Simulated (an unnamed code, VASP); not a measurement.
**One calculation of In2GeO3, two programs**

```
In Ge O
1.0
     5.39570    0.00000    0.00000
     0.00000    5.39570    0.00000
     0.00000    0.00000    3.89707
In Ge O
2 1 3
Direct
  0.00000 0.50000 0.50000
  0.50000 0.00000 0.50000
  0.50000 0.50000 0.50000
  0.00000 0.00000 0.68220
  0.00000 0.00000 0.31780
  0.50000 0.50000 0.00000
```

Alike in both runs: functional PBE; k mesh 8 × 8 × 10; occupations gaussian, width 0.1 eV; no spin polarisation.

The unnamed code relaxed the structure, and its values are those at the end. VASP's run is a single point on that final structure, the one shown.

```csv
,VASP,unnamed code
version,VASP 6.6.1,unnamed code
potentials or method,"VASP PAW PBE potentials, release 64 (In_d, Ge_d, O)","scalar-relativistic, plane waves, PAW"
plane-wave cutoff (eV),520,420
valence electrons in the cell,58,58
```

|  | VASP | unnamed code | unnamed code less VASP |
| --- | --- | --- | --- |
| gap on the k mesh at the Fermi level (eV) | none | none | - |
| pressure (GPa) | 0.1 | 0.0 | -0.13 |
| rms of the force components (eV/Å) | 0.100 | 0.001 | -0.0993 |

A gap of «none» marks a metal or a gap that the smearing closes.

Run times:

- unnamed code: 157 s of wall time on 1 thread of an Arm Neoverse V2, started by `dft run input.yaml --threads 1 --pin off --max-ram 2560MiB --backend cpu --events-out ev --progress --plain --runs-dir out`.

Each run was timed once on a shared host, so it is rough. The unnamed code's time covers its whole relaxation, of 8 steps. The unnamed code was a development build.
